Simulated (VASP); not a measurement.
Wanted: the native input for a VASP 6.6.1 run.

| Quantity | Value |
| --- | --- |
| Task | relaxation of the atoms |
| Functional | PBE |
| Dispersion | D3(BJ) |
| Potentials or basis | VASP PAW PBE potentials, release 64 (Si) |
| Cutoff | 520 eV |
| k mesh | 15 × 15 × 1 |
| Occupations | gaussian, width 0.1 eV |
| Spin | no spin polarisation |
| Dipole correction | yes |
| Further INCAR settings | ALGO = Normal; EDIFF = 1e-06; IBRION = 2; EDIFFG = -0.01; NSW = 60 |

The structure of Si lies in POSCAR:

```
Si
1.0
    3.7702583134      0.0000000000      0.0000000000
   -1.8851291567      3.2651394782      0.0000000000
    0.0000000000      0.0000000000     28.0000000000
Si
2
Direct
    0.3333333333      0.6666666667      0.5084347959
    0.6666666667      0.3333333333      0.4915652041
```

This cell differs from its parent crystal: biaxial strain -0.020.

One way to write it, as run:

INCAR

```
SYSTEM = Si
  ALGO = Normal
  DIPOL = 0.5 0.5 0.500
  EDIFF = 1E-6
  EDIFFG = -0.01
  ENCUT = 520
  GGA = PE
  IBRION = 2
  IDIPOL = 3
  ISIF = 2
  ISMEAR = 0
  IVDW = 12
  LASPH = .True.
  LCHARG = .False.
  LDIPOL = .True.
  LREAL = .False.
  LWAVE = .False.
  NELM = 80
  NSW = 60
  PREC = Accurate
  SIGMA = 0.1
```

KPOINTS

```
k-points
0
Gamma
  15 15 1
  0 0 0
```

Potentials or basis: VASP PAW PBE potentials, release 64 (Si).

Launch:

```bash
$ cat potpaw_PBE.64/Si/POTCAR > POTCAR
$ mpirun -np 1 vasp_std > vasp.out
```

It gave:

```yaml
Energy_gained_by_relaxing: 3.7 meV/atom
Ionic_steps: 4
Largest_force_after_relaxing: 0.003 eV/Å
Band_gap_on_the_k_mesh: zero (filled and empty bands touch)
Dispersion_energy_per_atom: -0.198 eV
```

Caveat: the cell differs from its parent crystal (biaxial strain -0.020).

Wall time 5.9 min on 1 thread of Intel Xeon 8259CL, on a shared host, peak memory 0.46 GiB.
